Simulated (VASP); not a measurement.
# BaTiO3 (Amm2) in VASP: single point with PBE+U

Aim: the single point of BaTiO3 with PBE+U.

All numbers are computed with VASP 6.6.1; they aren't measurements. Logs are shortened: lines on timing, memory, paths and dates and some standing lists are left out, and cuts for length are marked.

## (1) The cell of the first run

It takes space group Amm2 (No. 38, orthorhombic). The conventional cell has a = 4.008 Å, b = 5.747 Å, c = 5.772 Å, α = 90.00°, β = 90.00°, γ = 90.00°. Within 3.6 Å of Ba (site symmetry mm2) lie 12 O at 2.68 to 3.09 Å and 6 Ti at 3.22 to 3.52 Å. Within 2.5 Å of Ti (site symmetry mm2) lie 6 O at 1.89 to 2.19 Å. Within 2.7 Å of O (site symmetry mm2) lie 2 Ti at 2.01 Å and 1 Ba at 2.68 Å. O (site symmetry m) has 2 Ti at 1.89 to 2.19 Å within 2.5 Å.

## (2) Single point, PBE+U (all Ba atoms moved -0.300 Å, as atom 1 along Cartesian [0 0 1])

Contents of INCAR:

```
PREC = Accurate ; ENCUT = 1340
EDIFF = 1E-6 ; ISMEAR = 0
SIGMA = 0.05 ; LREAL = F
LASPH = T ; NELM = 200
ALGO = Normal ; ISIF = 2
LWAVE = F ; LCHARG = F
LMAXMIX = 4 ; LDAU = T
LDAUTYPE = 2 ; LDAUL = -1 2 -1
LDAUU = 0 4 0 ; LDAUJ = 0 0 0
LDAUPRINT = 1 ; GGA = PE
NBANDS = 28 ; GGA_COMPAT = F
```

Contents of KPOINTS:

```
regular mesh
0
Gamma
  6 6 6
```

Contents of POSCAR:

```
BaTiO3
1.0
    4.0082194557      0.0000000000      0.0000000000
    0.0000000000      2.8732814668      2.8859183815
    0.0000000000     -2.8732814668      2.8859183815
Ba Ti O
1 1 3
Direct
    0.0000000000     -0.0438993364     -0.0438993364
    0.5000000000      0.5197092867      0.5197092867
    0.0000000000      0.4916268346      0.4916268346
    0.5000000000      0.4938075389      0.9829991543
    0.5000000000      0.9829991543      0.4938075389
```

Potentials or basis: VASP PAW PBE potentials, release 64 (Ba_sv, Ti_sv, O_h).

Run with:

```console
> cat potpaw_PBE.64/Ba_sv/POTCAR potpaw_PBE.64/Ti_sv/POTCAR potpaw_PBE.64/O_h/POTCAR > POTCAR
> mpirun -np 1 vasp_std > vasp.out
```

OUTCAR:

```text
PREC = Accurate
   ENCUT = 1340
   EDIFF = 1E-6
   ISMEAR = 0
   LREAL = F
   LASPH = T
   NELM = 200
   ISIF = 2
   GGA = PE

 ion  position               nearest neighbor table
   1  0.000  0.956  0.956-   3 2.68   4 2.75   5 2.75   4 2.75   5 2.75   3 2.88   3 2.88   4 2.97
                             5 2.97   5 2.97   4 2.97   3 3.09   2 3.22   2 3.22   2 3.52   2 3.52
   2  0.500  0.520  0.520-   4 1.89   5 1.89   3 2.01   3 2.01   5 2.19   4 2.19   1 3.22   1 3.22
                             1 3.52   1 3.52   1 3.52   1 3.52   1 3.82   1 3.82
   3  0.000  0.492  0.492-   2 2.01   2 2.01   1 2.68   1 2.88   1 2.88   1 3.09
   4  0.500  0.494  0.983-   2 1.89   2 2.19   1 2.75   1 2.75   1 2.97   1 2.97
   5  0.500  0.983  0.494-   2 1.89   2 2.19   1 2.75   1 2.75   1 2.97   1 2.97

  LATTYP: Found a base centered orthorhombic cell.
 ALAT       =     5.7465629336
 B/A-ratio  =     1.0043980775
 C/A-ratio  =     0.6974985747

  Lattice vectors:

 A1 = (   0.0000000000,   2.8732814668,  -2.8859183815)
 A2 = (   0.0000000000,   2.8732814668,   2.8859183815)
 A3 = (   4.0082194557,   0.0000000000,   0.0000000000)

Analysis of symmetry for initial positions (statically):
=====================================================================
 Subroutine PRICEL returns:
 Original cell was already a primitive cell.

 Routine SETGRP: Setting up the symmetry group for a
 base centered orthorhombic supercell.

 Subroutine GETGRP returns: Found  4 space group operations
 (whereof  4 operations were pure point group operations)
 out of a pool of  8 trial point group operations.

The static configuration has the point symmetry C_2v.

Analysis of symmetry for dynamics (positions and initial velocities):
=====================================================================
 Subroutine PRICEL returns:
 Original cell was already a primitive cell.

 Routine SETGRP: Setting up the symmetry group for a
 base centered orthorhombic supercell.

 Subroutine GETGRP returns: Found  4 space group operations
 (whereof  4 operations were pure point group operations)
 out of a pool of  8 trial point group operations.

[... 152 lines left out ...]

spin component  1

  0.1070  0.0000  0.0000  0.0000  0.0000
  0.0000  0.2434  0.0000  0.0000  0.0000
  0.0000  0.0000  0.1371  0.0000 -0.0479
  0.0000  0.0000  0.0000  0.1098  0.0000
  0.0000  0.0000 -0.0479  0.0000  0.2122

spin component  2

  0.1070  0.0000  0.0000  0.0000  0.0000
  0.0000  0.2434  0.0000  0.0000  0.0000
  0.0000  0.0000  0.1371  0.0000 -0.0479
  0.0000  0.0000  0.0000  0.1098  0.0000
  0.0000  0.0000 -0.0479  0.0000  0.2122

 occupancies and eigenvectors

  o =  0.1070  v =  1.0000  0.0000  0.0000  0.0000  0.0000  0.0000  0.0000  0.0000  0.0000  0.0000      0.0000  0.0000  0.0000  0.0000  0.0000  0.0000  0.0000  0.0000  0.0000  0.0000
  o =  0.1070  v =  0.0000  0.0000  0.0000  0.0000  0.0000  1.0000  0.0000  0.0000  0.0000  0.0000      0.0000  0.0000  0.0000  0.0000  0.0000  0.0000  0.0000  0.0000  0.0000  0.0000
  o =  0.1098  v =  0.0000  0.0000  0.0000  1.0000  0.0000  0.0000  0.0000  0.0000  0.0000  0.0000      0.0000  0.0000  0.0000  0.0000  0.0000  0.0000  0.0000  0.0000  0.0000  0.0000
  o =  0.1098  v =  0.0000  0.0000  0.0000  0.0000  0.0000  0.0000  0.0000  0.0000  1.0000  0.0000      0.0000  0.0000  0.0000  0.0000  0.0000  0.0000  0.0000  0.0000  0.0000  0.0000
  o =  0.1138  v =  0.0000  0.0000  0.0000  0.0000  0.0000  0.0000  0.0000 -0.8990  0.0000 -0.4380      0.0000  0.0000  0.0000  0.0000  0.0000  0.0000  0.0000  0.0000  0.0000  0.0000
  o =  0.1138  v =  0.0000  0.0000 -0.8990  0.0000 -0.4380  0.0000  0.0000  0.0000  0.0000  0.0000      0.0000  0.0000  0.0000  0.0000  0.0000  0.0000  0.0000  0.0000  0.0000  0.0000
  o =  0.2355  v =  0.0000  0.0000  0.0000  0.0000  0.0000  0.0000  0.0000 -0.4380  0.0000  0.8990      0.0000  0.0000  0.0000  0.0000  0.0000  0.0000  0.0000  0.0000  0.0000  0.0000
  o =  0.2355  v =  0.0000  0.0000 -0.4380  0.0000  0.8990  0.0000  0.0000  0.0000  0.0000  0.0000      0.0000  0.0000  0.0000  0.0000  0.0000  0.0000  0.0000  0.0000  0.0000  0.0000
  o =  0.2434  v =  0.0000  0.0000  0.0000  0.0000  0.0000  0.0000  1.0000  0.0000  0.0000  0.0000      0.0000  0.0000  0.0000  0.0000  0.0000  0.0000  0.0000  0.0000  0.0000  0.0000
  o =  0.2434  v =  0.0000  1.0000  0.0000  0.0000  0.0000  0.0000  0.0000  0.0000  0.0000  0.0000      0.0000  0.0000  0.0000  0.0000  0.0000  0.0000  0.0000  0.0000  0.0000  0.0000

 number of electron      40.0000000 magnetization

 Free energy of the ion-electron system (eV)
  ---------------------------------------------------
  ext. energy  EPLUGINS =         0.00000000
  ---------------------------------------------------
  free energy    TOTEN  =       -37.08403731 eV

  energy without entropy =      -37.08403731  energy(sigma->0) =      -37.08403731

 E-fermi :   4.2467     XC(G=0): -11.0496

 val. band max:        3.9882037414   @ k =   0.5000   0.5000   0.5000
 cond. band min:       6.4798567887   @ k =   0.0000   0.0000   0.0000
 fundamental gap:      2.4916530473
 Fermi energy:         4.2467084333

 k-point     1 :       0.0000    0.0000    0.0000
  band No.  band energies     occupation
      1     -53.6257      2.00000
      2     -29.8262      2.00000
      3     -29.8043      2.00000
      4     -29.7845      2.00000
      5     -20.9015      2.00000
      6     -12.8551      2.00000
[... 733 lines left out ...]
     27      11.9955      0.00000
     28      12.4460      0.00000

 [... further k-points ...]
[... 5 lines left out ...]
  --------------------------------------------------------------------------------------
  -------------------------------------------------------------------------------------
  Total        2.3403754      1.2798805      2.7087335      0.0000000      0.0000000      0.0000000
  in kB       56.4095197     30.8486592     65.2879686      0.0000000      0.0000000      0.0000000
  external PRESSURE =      50.8487158 kB  Pullay stress =       0.0000000 kB

 VOLUME and BASIS-vectors are now :
 -----------------------------------------------------------------------------
  energy-cutoff  :     1340.00
  volume of cell :       66.47
      direct lattice vectors                 reciprocal lattice vectors
     4.008219456  0.000000000  0.000000000     0.249487337  0.000000000  0.000000000
     0.000000000  2.873281467  2.885918381     0.000000000  0.174017062  0.173255073
     0.000000000 -2.873281467  2.885918381     0.000000000 -0.174017062  0.173255073

 POSITION                                       TOTAL-FORCE (eV/Angst)
 -----------------------------------------------------------------------------------
      0.00000      0.00000      5.51846         0.000000      0.000000      1.821901
      2.00411      0.00000      2.99968         0.000000      0.000000     -1.662238
      0.00000      0.00000      2.83759         0.000000      0.000000     -0.187193
      2.00411     -1.40559      4.26194         0.000000     -0.237489      0.013765
      2.00411      1.40559      4.26194         0.000000      0.237489      0.013765
 -----------------------------------------------------------------------------------
    total drift:                                0.000000      0.000000     -0.000732

  FREE ENERGIE OF THE ION-ELECTRON SYSTEM (eV)
  ---------------------------------------------------
  free  energy   TOTEN  =       -37.0840373079 eV

  energy  without entropy=      -37.0840373079  energy(sigma->0) =      -37.08403731
```

stdout:

```text
POSCAR found type information on POSCAR BaTiO
 POSCAR found :  3 types and       5 ions
 scaLAPACK will be used
 LDA part: xc-table for (Slater+PW92), standard interpolation
 POSCAR, INCAR and KPOINTS ok, starting setup
 FFT: planning ... GRIDC
 FFT: planning ... GRID_SOFT
 FFT: planning ... GRID
 WAVECAR not read
 entering main loop
```

It took 2.9 min on 1 thread of Intel Xeon 6975P-C (Granite Rapids), shared host; peak memory 0.61 GiB.

Results:

```
Free energy            : -37.0840 eV
Pressure               : 5.1 GPa
Largest force          : 1.822 eV/Å
Band gap on the k mesh : 2.49 eV (least direct gap 2.91 eV)
```

Forces in eV/Å, atoms in the order of the input:
```
Ba   0.000  0.000  1.822
Ti   0.000  0.000 -1.662
O    0.000  0.000 -0.187
O    0.000 -0.237  0.014
O    0.000  0.237  0.014
```

Levels at points of the mesh, in eV from the valence-band top:
```csv
k point,band 16,band 17,band 18,band 19,band 20,band 21,band 22,band 23,band 24,band 25
"(0.00, 0.00, 0.00)",-1.25,-1.07,-0.46,-0.42,-0.42,2.49,2.52,2.65,4.12,4.14
"(0.50, 0.00, 0.00)",-1.99,-1.62,-1.22,-1.07,-1.00,2.86,3.93,4.08,4.09,5.65
"(0.00, 0.50, 0.00)",-1.90,-1.69,-1.34,-0.95,-0.81,2.68,3.95,3.97,4.10,5.75
"(0.50, 0.50, 0.00)",-2.38,-1.86,-0.99,-0.98,-0.08,4.01,4.02,4.38,4.65,7.41
"(0.00, 0.50, 0.50)",-2.45,-1.84,-0.91,-0.86,-0.17,3.96,3.99,4.36,4.83,7.31
"(0.50, 0.50, 0.50)",-2.25,-2.23,-0.13,-0.05,0.00,4.42,4.49,4.66,6.36,6.45
```

Eigenvalues of the final occupation matrices:
| site | spin | trace | eigenvalues |
| --- | --- | --- | --- |
| site 2 d | 1 | 0.81 | 0.11 0.11 0.11 0.24 0.24 |
| site 2 d | 2 | 0.81 | 0.11 0.11 0.11 0.24 0.24 |

Caveat: the cell differs from its parent crystal (all Ba atoms moved -0.300 Å, as atom 1 along Cartesian [0 0 1]); the cell stands under pressure; spin-orbit coupling is left out, which moves the levels of the heavy elements; forces of over 1 eV/Å act on the atoms, so gaps and moduli don't describe the material at rest. A k mesh can miss the band edges.
